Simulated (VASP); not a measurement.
# MgB2 (P6/mmm) in VASP: single point with PBE

Aim: the single point of MgB2 with PBE.

Everything below comes from runs of VASP 6.6.1. Logs are shortened: lines on timing, memory, paths and dates and some standing lists are left out, and cuts for length are marked.

### Step 1. The cell of the first run

Symmetry: P6/mmm, No. 191, hexagonal system. The conventional cell has a = 3.000 Å, b = 3.000 Å, c = 3.426 Å, α = 90.00°, β = 90.00°, γ = 120.00°. Mg (site symmetry 6/mmm) has 12 B at 2.44 Å and 6 Mg at 3.00 Å within 3.2 Å. Within 2.3 Å of B (site symmetry -6m2) lie 3 B at 1.73 Å.

### Step 2. Single point, PBE

Input file INCAR:

```
SYSTEM = MgB2
PREC = Accurate
ENCUT = 600
EDIFF = 1E-6
ISMEAR = -1
SIGMA = 0.1
LREAL = .FALSE.
LASPH = .TRUE.
NELM = 120
ALGO = Normal
ISIF = 2
LWAVE = .FALSE.
LCHARG = .FALSE.
GGA = PE
NBANDS = 11
GGA_COMPAT = .FALSE.
```

Input file KPOINTS:

```
Automatic mesh
0
G
  13 13 10
  0 0 0
```

Input file POSCAR:

```
MgB2
1.0
    3.0004365289      0.0000000000      0.0000000000
   -1.5002182644      2.5984558411      0.0000000000
    0.0000000000      0.0000000000      3.4264304348
Mg B
1 2
Direct
    0.0000000000      0.0000000000      0.0000000000
    0.3333333333      0.6666666667      0.5000000000
    0.6666666667      0.3333333333      0.5000000000
```

Potentials or basis: VASP PAW PBE potentials, release 64 (Mg, B).

Run with:

```bash
> cat potpaw_PBE.64/Mg/POTCAR potpaw_PBE.64/B/POTCAR > POTCAR
> mpirun -np 1 vasp_std > vasp.out
```

OUTCAR:

```text
SYSTEM = MgB2
   PREC = Accurate
   ENCUT = 600
   EDIFF = 1E-6
   ISMEAR = -1
   LREAL = .FALSE.
   LASPH = .TRUE.
   NELM = 120
   ISIF = 2
   GGA = PE

 ion  position               nearest neighbor table
   1  0.000  0.000  0.000-   2 2.44   3 2.44   2 2.44   3 2.44   3 2.44   3 2.44   2 2.44   2 2.44
                             3 2.44   3 2.44   2 2.44   2 2.44
   2  0.333  0.667  0.500-   3 1.73   3 1.73   3 1.73   1 2.44   1 2.44   1 2.44   1 2.44   1 2.44
                             1 2.44
   3  0.667  0.333  0.500-   2 1.73   2 1.73   2 1.73   1 2.44   1 2.44   1 2.44   1 2.44   1 2.44
                             1 2.44

  LATTYP: Found a hexagonal cell.
 ALAT       =     3.0004365289
 C/A-ratio  =     1.1419773096

  Lattice vectors:

 A1 = (   3.0004365289,   0.0000000000,   0.0000000000)
 A2 = (  -1.5002182644,   2.5984558411,   0.0000000000)
 A3 = (   0.0000000000,   0.0000000000,   3.4264304348)

Analysis of symmetry for initial positions (statically):
=====================================================================
 Subroutine PRICEL returns:
 Original cell was already a primitive cell.

 Routine SETGRP: Setting up the symmetry group for a
 hexagonal supercell.

 Subroutine GETGRP returns: Found 24 space group operations
 (whereof 24 operations were pure point group operations)
 out of a pool of 24 trial point group operations.

The static configuration has the point symmetry D_6h.

Analysis of symmetry for dynamics (positions and initial velocities):
=====================================================================
 Subroutine PRICEL returns:
 Original cell was already a primitive cell.

 Routine SETGRP: Setting up the symmetry group for a
 hexagonal supercell.

 Subroutine GETGRP returns: Found 24 space group operations
 (whereof 24 operations were pure point group operations)
 out of a pool of 24 trial point group operations.

The dynamic configuration has the point symmetry D_6h.

 Subroutine INISYM returns: Found 24 space group operations
 (whereof 24 operations are pure point group operations),
 and found     1 'primitive' translations

----------------------------------------------------------------------------------------

                                     Primitive cell

  volume of cell :      26.7142

  direct lattice vectors                    reciprocal lattice vectors
     3.000436529  0.000000000  0.000000000     0.333284837  0.192421973  0.000000000
    -1.500218264  2.598455841  0.000000000     0.000000000  0.384843946  0.000000000
     0.000000000  0.000000000  3.426430435     0.000000000  0.000000000  0.291848914

  length of vectors
[... 92 lines left out ...]
   POTIM  = 0.5000    time-step for ionic-motion
   TEBEG  =    0.0;   TEEND  =   0.0 temperature during run
   PSTRESS=    0.0 pullay stress
   NELECT =       8.0000    total number of electrons
   NUPDOWN=      -1.0000    fix difference up-down
   EMIN   =  10.00;   EMAX   =-10.00  energy-range for DOS
   EFERMI =   0.00;   METHOD = LEGACY
   ISMEAR =    -1;   SIGMA  =   0.10  broadening in eV -4-tet -1-fermi 0-gaus
   EFERMI_NEDOS =   21; number of points for ismear=-14 and -15
   IALGO  =     38    algorithm
   IMIX   =      4    mixing-type and parameters
     AMIX     =   0.40;   BMIX     =  1.00
     AMIX_MAG =   1.60;   BMIX_MAG =  1.00
  volume/ion in A,a.u.               =       8.90        60.09
  Fermi-wavevector in a.u.,A,eV,Ry     =   1.095278  2.069775 16.322002  1.199633
  Thomas-Fermi vector in A             =   2.231598
   LORBIT       =      0    0 simple, 1 ext, 2 COOP (PROOUT), +10 PAW based schemes
   GGA     = PE    functional components
   LHFCALC =     F    Hartree Fock is set to
   AEXX    =    0.0000 exact exchange contribution
   IVDW    =     0    specifies the selected vdW correction
   LEPSILON=     F    determine dielectric tensor
   LRPA    =     F    only Hartree local field effects (RPA)
 non-spin polarized calculation
  energy-cutoff  :      600.00
  volume of cell :       26.71
 maximum number of plane-waves:       912
 NGX is ok and might be reduce to    24

 number of electron       8.0000000 magnetization

 Free energy of the ion-electron system (eV)
  ---------------------------------------------------
  ext. energy  EPLUGINS =         0.00000000
  ---------------------------------------------------
  free energy    TOTEN  =       -15.25509380 eV

  energy without entropy =      -15.23324098  energy(sigma->0) =      -15.24416739

 E-fermi :   5.8338     XC(G=0): -11.2426

 val. band max:        5.8193816536   @ k =   0.0769   0.0769   0.4000
 cond. band min:       5.8595661997   @ k =   0.0769   0.0769   0.5000
 fundamental gap:      0.0401845461
 Fermi energy:         5.8338286150

 k-point     1 :       0.0000    0.0000    0.0000
  band No.  band energies     occupation
      1      -7.0601      2.00000
      2       2.7596      2.00000
      3       6.2787      0.02312
      4       6.2787      0.02312
      5       7.7317      0.00000
      6      12.5318      0.00000
      7      12.5318      0.00000
      8      14.8579      0.00000
      9      16.5422      0.00000
     10      19.4662      0.00000
     11      22.7975      0.00000
[... 309 lines left out ...]
 k-point    24 :       0.1538    0.0000    0.1000
  band No.  band energies     occupation
      1      -6.5389      2.00000
      2       2.4970      2.00000
      3       4.4717      2.00000
      4       5.4519      1.95705
      5       8.9675      0.00000
      6      12.3159      0.00000
      7      14.2955      0.00000
      8      14.3040      0.00000
      9      16.1988      0.00000
     10      20.7765      0.00000
     11      20.7937      0.00000

 [... further k-points ...]
[... 5 lines left out ...]
  --------------------------------------------------------------------------------------
  -------------------------------------------------------------------------------------
  Total        2.3991785      2.3991814      1.7769540      0.0000000      0.0000000      0.0000000
  in kB      143.8902742    143.8904497    106.5724778      0.0000000      0.0000000      0.0000000
  external PRESSURE =     131.4510672 kB  Pullay stress =       0.0000000 kB

 VOLUME and BASIS-vectors are now :
 -----------------------------------------------------------------------------
  energy-cutoff  :      600.00
  volume of cell :       26.71
      direct lattice vectors                 reciprocal lattice vectors
     3.000436529  0.000000000  0.000000000     0.333284837  0.192421973  0.000000000
    -1.500218264  2.598455841  0.000000000     0.000000000  0.384843946  0.000000000
     0.000000000  0.000000000  3.426430435     0.000000000  0.000000000  0.291848914

 POSITION                                       TOTAL-FORCE (eV/Angst)
 -----------------------------------------------------------------------------------
      0.00000      0.00000      0.00000         0.000000      0.000000      0.000000
     -0.00000      1.73230      1.71322         0.000000      0.000000      0.000000
      1.50022      0.86615      1.71322        -0.000000      0.000000      0.000000
 -----------------------------------------------------------------------------------
    total drift:                                0.000000     -0.000000      0.000000

  FREE ENERGIE OF THE ION-ELECTRON SYSTEM (eV)
  ---------------------------------------------------
  free  energy   TOTEN  =       -15.2550937988 eV

  energy  without entropy=      -15.2332409817  energy(sigma->0) =      -15.24416739
```

stdout:

```text
POSCAR found type information on POSCAR MgB
 POSCAR found :  2 types and       3 ions
 scaLAPACK will be used
 LDA part: xc-table for (Slater+PW92), standard interpolation
 POSCAR, INCAR and KPOINTS ok, starting setup
 FFT: planning ... GRIDC
 FFT: planning ... GRID_SOFT
 FFT: planning ... GRID
 WAVECAR not read
 entering main loop
```

Wall time 28 s (1 thread of Intel Xeon 8481C, shared host); peak memory 0.18 GiB.

Results:

```
Free energy            : -15.2551 eV
Pressure               : 13.1 GPa
Band gap on the k mesh : zero (bands 4 and 5 overlap by 2.93 eV)
```

Stress tensor (GPa, compression positive):
```
14.39  0.00  0.00
 0.00 14.39  0.00
 0.00  0.00 10.66
```

Levels at points of the mesh, in eV from the Fermi level:
```
           k point  band 1  band 2  band 3  band 4  band 5  band 6  band 7  band 8  band 9
(0.00, 0.00, 0.00)  -12.89   -3.07    0.44    0.44    1.90    6.70    6.70    9.02   10.71
(0.00, 0.00, 0.50)  -11.50   -7.79    0.86    0.86    6.98    6.98    8.49   10.70   11.15
```

Caveat: the cell stands under pressure.

The gap in the log of VASP goes by the Fermi energy; the results here count the filled bands.